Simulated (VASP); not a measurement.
# Tb (Fm-3m) in VASP: single point with PBEsol

Aim: the single point of Tb with PBEsol.

Program: VASP 6.6.1. These are calculated values, not measurements. Logs are shortened: lines on timing, memory, paths and dates and some standing lists are left out, and cuts for length are marked.

## Step 1: The cell of the first run

Symmetry: Fm-3m, No. 225, cubic system. The conventional cell has a = 4.831 Å, b = 4.831 Å, c = 4.831 Å, α = 90.00°, β = 90.00°, γ = 90.00°. Within 4.5 Å of Tb (site symmetry m-3m) lie 12 Tb at 3.42 Å.

This isn't the form of Tb at room conditions, which is hcp.

## Step 2: Single point, PBEsol, collinear spin, ferromagnetic start

File INCAR:

```
PREC = Accurate
ENCUT = 600
EDIFF = 1E-6
ISMEAR = -1
SIGMA = 0.05
LREAL = False
LASPH = True
NELM = 200
ALGO = Normal
ISIF = 2
LWAVE = False
LCHARG = False
ISPIN = 2
MAGMOM = 6
LORBIT = 11
LMAXMIX = 6
GGA = PS
NBANDS = 20
GGA_COMPAT = False
```

File KPOINTS:

```
regular mesh
0
Gamma
  6 6 6
```

File POSCAR:

```
Tb
1.0
    0.0000000000      2.4153846829      2.4153846829
    2.4153846829      0.0000000000      2.4153846829
    2.4153846829      2.4153846829      0.0000000000
Tb
1
Direct
    0.0000000000      0.0000000000      0.0000000000
```

Potentials or basis: VASP PAW PBE potentials, release 64 (Tb).

Command:

```sh
$ cat potpaw_PBE.64/Tb/POTCAR > POTCAR
$ mpirun -np 1 vasp_std > vasp.out
```

OUTCAR:

```text
PREC = Accurate
   ENCUT = 600
   EDIFF = 1E-6
   ISMEAR = -1
   LREAL = False
   LASPH = True
   NELM = 200
   ISIF = 2
   ISPIN = 2
   LORBIT = 11
   GGA = PS

 ion  position               nearest neighbor table
   1  0.000  0.000  0.000-

  LATTYP: Found a face centered cubic cell.
 ALAT       =     4.8307693658

  Lattice vectors:

 A1 = (   0.0000000000,   2.4153846829,   2.4153846829)
 A2 = (   2.4153846829,   0.0000000000,   2.4153846829)
 A3 = (   2.4153846829,   2.4153846829,   0.0000000000)

Analysis of symmetry for initial positions (statically):
=====================================================================
 Subroutine PRICEL returns:
 Original cell was already a primitive cell.

 Routine SETGRP: Setting up the symmetry group for a
 face centered cubic supercell.

 Subroutine GETGRP returns: Found 48 space group operations
 (whereof 48 operations were pure point group operations)
 out of a pool of 48 trial point group operations.

The static configuration has the point symmetry O_h .

Analysis of symmetry for dynamics (positions and initial velocities):
=====================================================================
 Subroutine PRICEL returns:
 Original cell was already a primitive cell.

 Routine SETGRP: Setting up the symmetry group for a
 face centered cubic supercell.

 Subroutine GETGRP returns: Found 48 space group operations
 (whereof 48 operations were pure point group operations)
 out of a pool of 48 trial point group operations.

The dynamic configuration has the point symmetry O_h .

Analysis of structural, dynamic, and magnetic symmetry:
=====================================================================
 Subroutine PRICEL returns:
 Original cell was already a primitive cell.

 Routine SETGRP: Setting up the symmetry group for a
 face centered cubic supercell.

 Subroutine GETGRP returns: Found 48 space group operations
 (whereof 48 operations were pure point group operations)
 out of a pool of 48 trial point group operations.

The overall configuration has the point symmetry O_h .

 Subroutine INISYM returns: Found 48 space group operations
 (whereof 48 operations are pure point group operations),
 and found     1 'primitive' translations

----------------------------------------------------------------------------------------

                                     Primitive cell

  volume of cell :      28.1831

  direct lattice vectors                    reciprocal lattice vectors
     0.000000000  2.415384683  2.415384683    -0.207006364  0.207006364  0.207006364
     2.415384683  0.000000000  2.415384683     0.207006364 -0.207006364  0.207006364
     2.415384683  2.415384683  0.000000000     0.207006364  0.207006364 -0.207006364

  length of vectors
     3.415869777  3.415869777  3.415869777     0.358545539  0.358545539  0.358545539

  position of ions in fractional coordinates (direct lattice)
     0.000000000  0.000000000  0.000000000

  ion indices of the primitive-cell ions
   primitive index   ion index
                 1           1

----------------------------------------------------------------------------------------

 KPOINTS: regular mesh

Automatic generation of k-mesh.
 Grid dimensions read from file:
 generate k-points for:    6    6    6

 Generating k-lattice:

  Cartesian coordinates                     Fractional coordinates (reciprocal lattice)
    -0.034501061  0.034501061  0.034501061     0.166666667  0.000000000  0.000000000
     0.034501061 -0.034501061  0.034501061     0.000000000  0.166666667  0.000000000
     0.034501061  0.034501061 -0.034501061     0.000000000  0.000000000  0.166666667

  Length of vectors
     0.059757590  0.059757590  0.059757590

  Shift w.r.t. Gamma in fractional coordinates (k-lattice)
     0.000000000  0.000000000  0.000000000

 Subroutine IBZKPT returns following result:
 ===========================================

 Found     16 irreducible k-points:

 Following reciprocal coordinates:
            Coordinates               Weight
  0.000000  0.000000  0.000000      1.000000
  0.166667  0.000000  0.000000      8.000000
  0.333333  0.000000  0.000000      8.000000
  0.500000  0.000000  0.000000      4.000000
  0.166667  0.166667  0.000000      6.000000
  0.333333  0.166667  0.000000     24.000000
[... 8 lines left out ...]
 -0.333333  0.333333  0.166667     24.000000
 -0.333333  0.500000  0.166667     12.000000
   k-points           NKPTS =     16   k-points in BZ     NKDIM =     16   number of bands    NBANDS=     20
   number of dos      NEDOS =    301   number of ions     NIONS =      1
   total plane-waves  NPLWV =  21952
   dimension x,y,z NGX =    28 NGY =   28 NGZ =   28
   dimension x,y,z NGXF=    56 NGYF=   56 NGZF=   56
   ions per type =               1
   NGX,Y,Z   is equivalent  to a cutoff of  13.63, 13.63, 13.63 a.u.
   NGXF,Y,Z  is equivalent  to a cutoff of  27.25, 27.25, 27.25 a.u.
 SYSTEM =  unknown system
   PREC   = accura    normal or accurate (medium, high low for compatibility)
   ISTART =      0    job   : 0-new  1-cont  2-samecut
   ICHARG =      2    charge: 1-file 2-atom 10-const
   ISPIN  =      2    spin polarized calculation?
   LNONCOLLINEAR =      F non collinear calculations
   LSORBIT =      F    spin-orbit coupling
   LASPH  =      T    aspherical Exc in radial PAW
   ENCUT  =  600.0 eV  44.10 Ry    6.64 a.u.   6.82  6.82  6.82*2*pi/ulx,y,z
   NELM   =    200;   NELMIN=  2; NELMDL= -5     # of ELM steps
   EDIFF  = 0.1E-05   stopping-criterion for ELM
   LREAL  =      F    real-space projection
   EDIFFG = 0.1E-04   stopping-criterion for IOM
   NSW    =      0    number of steps for IOM
   IBRION =     -1    ionic relax: 0-MD 1-quasi-New 2-CG
   NFREE  =      0    steps in history (QN), initial steepest desc. (CG)
   ISIF   =      2    stress and relaxation
   ISYM   =      2    0-nonsym 1-usesym 2-fastsym
   POTIM  = 0.5000    time-step for ionic-motion
   TEBEG  =    0.0;   TEEND  =   0.0 temperature during run
   PSTRESS=    0.0 pullay stress
   NELECT =      19.0000    total number of electrons
   NUPDOWN=      -1.0000    fix difference up-down
   EMIN   =  10.00;   EMAX   =-10.00  energy-range for DOS
   EFERMI =   0.00;   METHOD = LEGACY
   ISMEAR =    -1;   SIGMA  =   0.05  broadening in eV -4-tet -1-fermi 0-gaus
   EFERMI_NEDOS =   21; number of points for ismear=-14 and -15
   IALGO  =     38    algorithm
   IMIX   =      4    mixing-type and parameters
     AMIX     =   0.40;   BMIX     =  1.00
     AMIX_MAG =   1.60;   BMIX_MAG =  1.00
  volume/ion in A,a.u.               =      28.18       190.19
  Fermi-wavevector in a.u.,A,eV,Ry     =   1.435478  2.712659 28.036106  2.060596
  Thomas-Fermi vector in A             =   2.554772
   LORBIT       =     11    0 simple, 1 ext, 2 COOP (PROOUT), +10 PAW based schemes
   GGA     = PS    functional components
   LHFCALC =     F    Hartree Fock is set to
   AEXX    =    0.0000 exact exchange contribution
   IVDW    =     0    specifies the selected vdW correction
   LEPSILON=     F    determine dielectric tensor
   LRPA    =     F    only Hartree local field effects (RPA)
 spin polarized calculation
  energy-cutoff  :      600.00
  volume of cell :       28.18
 maximum number of plane-waves:       960
   NGX = 13   NGY = 13   NGZ = 13

 number of electron      18.9999996 magnetization       5.9513876

 Free energy of the ion-electron system (eV)
  ---------------------------------------------------
  ext. energy  EPLUGINS =         0.00000000
  ---------------------------------------------------
  free energy    TOTEN  =        -9.89957183 eV

  energy without entropy =       -9.85595782  energy(sigma->0) =       -9.87776483

 E-fermi :   3.3094     XC(G=0): -10.8560

 val. band max:        3.3043517200   @ k =  -0.3333   0.3333   0.0000
 cond. band min:       3.3099253454   @ k =   0.5000   0.1667   0.0000
 fundamental gap:      0.0055736253
 Fermi energy:         3.3094426283

 spin component 1

 k-point     1 :       0.0000    0.0000    0.0000
  band No.  band energies     occupation
      1     -42.7275      1.00000
      2     -18.7832      1.00000
      3     -18.7832      1.00000
      4     -18.7832      1.00000
      5      -1.7826      1.00000
      6      -0.8617      1.00000
[... 12 lines left out ...]
     19      17.1772      0.00000
     20      17.1772      0.00000

 k-point     2 :       0.1667    0.0000    0.0000
  band No.  band energies     occupation
      1     -42.7014      1.00000
      2     -19.0650      1.00000
      3     -18.8178      1.00000
      4     -18.8178      1.00000
      5      -0.9495      1.00000
      6      -0.9004      1.00000
[... 314 lines left out ...]
 k-point    16 :      -0.3333    0.5000    0.1667
  band No.  band energies     occupation
      1     -42.5876      1.00000
      2     -19.6185      1.00000
      3     -19.3158      1.00000
      4     -19.1711      1.00000
      5      -1.0012      1.00000
      6      -1.0009      1.00000
[... 12 lines left out ...]
     19      13.0231      0.00000
     20      16.4452      0.00000
 Fermi energy:         3.3094426283

 spin component 2

 k-point     1 :       0.0000    0.0000    0.0000
  band No.  band energies     occupation
      1     -40.1624      1.00000
      2     -16.8630      1.00000
      3     -16.8630      1.00000
      4     -16.8630      1.00000
      5      -1.3782      1.00000
      6       3.0056      0.99771
[... 12 lines left out ...]
     19      17.5884      0.00000
     20      17.5884      0.00000

 k-point     2 :       0.1667    0.0000    0.0000
  band No.  band energies     occupation
      1     -40.1306      1.00000
      2     -17.2024      1.00000
      3     -16.9032      1.00000
      4     -16.9032      1.00000
      5      -0.5022      1.00000
      6       2.9876      0.99840
[... 314 lines left out ...]
 k-point    16 :      -0.3333    0.5000    0.1667
  band No.  band energies     occupation
      1     -39.9913      1.00000
      2     -17.8515      1.00000
      3     -17.4923      1.00000
      4     -17.3213      1.00000
      5       2.2185      1.00000
      6       3.1083      0.98242
[... 12 lines left out ...]
     19      13.7507      0.00000
     20      17.4194      0.00000

------------------------ aborting loop because EDIFF is reached ----------------------------------------

  FORCE on cell =-STRESS in cart. coord.  units (eV):
  Direction    XX          YY          ZZ          XY          YZ          ZX
  --------------------------------------------------------------------------------------
  -------------------------------------------------------------------------------------
  Total        0.0281139      0.0281139      0.0281139      0.0000000      0.0000000      0.0000000
  in kB        1.5982419      1.5982419      1.5982419      0.0000000      0.0000000      0.0000000
  external PRESSURE =       1.5982419 kB  Pullay stress =       0.0000000 kB

 VOLUME and BASIS-vectors are now :
 -----------------------------------------------------------------------------
  energy-cutoff  :      600.00
  volume of cell :       28.18
      direct lattice vectors                 reciprocal lattice vectors
     0.000000000  2.415384683  2.415384683    -0.207006364  0.207006364  0.207006364
     2.415384683  0.000000000  2.415384683     0.207006364 -0.207006364  0.207006364
     2.415384683  2.415384683  0.000000000     0.207006364  0.207006364 -0.207006364

 POSITION                                       TOTAL-FORCE (eV/Angst)
 -----------------------------------------------------------------------------------
      0.00000      0.00000      0.00000         0.000000      0.000000      0.000000
 -----------------------------------------------------------------------------------
    total drift:                               -0.000000     -0.000000     -0.000000

  FREE ENERGIE OF THE ION-ELECTRON SYSTEM (eV)
  ---------------------------------------------------
  free  energy   TOTEN  =        -9.8995718345 eV

  energy  without entropy=       -9.8559578165  energy(sigma->0) =       -9.87776483

 total charge

# of ion       s       p       d       f       tot
--------------------------------------------------
    1        2.096   5.572   0.613   8.058  16.338

 magnetization (x)

# of ion       s       p       d       f       tot
--------------------------------------------------
    1        0.003  -0.042   0.072   5.739   5.773
```

It took 41 s on 1 thread of Intel Xeon 8481C, shared host; peak memory 0.19 GiB.

Results:

* Free energy: -9.8996 eV
* Pressure: 0.2 GPa
* Net moment: 5.95 μB per cell
* Site moments: Tb +5.77 μB
* Valence electrons inside the program's atomic spheres: Tb 16.34

Caveat: the k points lie up to 0.38 Å⁻¹ apart; the magnetic or orbital state may not be the lowest; the PAW data sets were made with another functional, which shifts forces and pressure a little; spin-orbit coupling is left out, which moves the levels of the heavy elements; semilocal functionals describe open f shells poorly, which spoils levels, moments and volumes. The state reached can hang on the start; a lower one may exist.
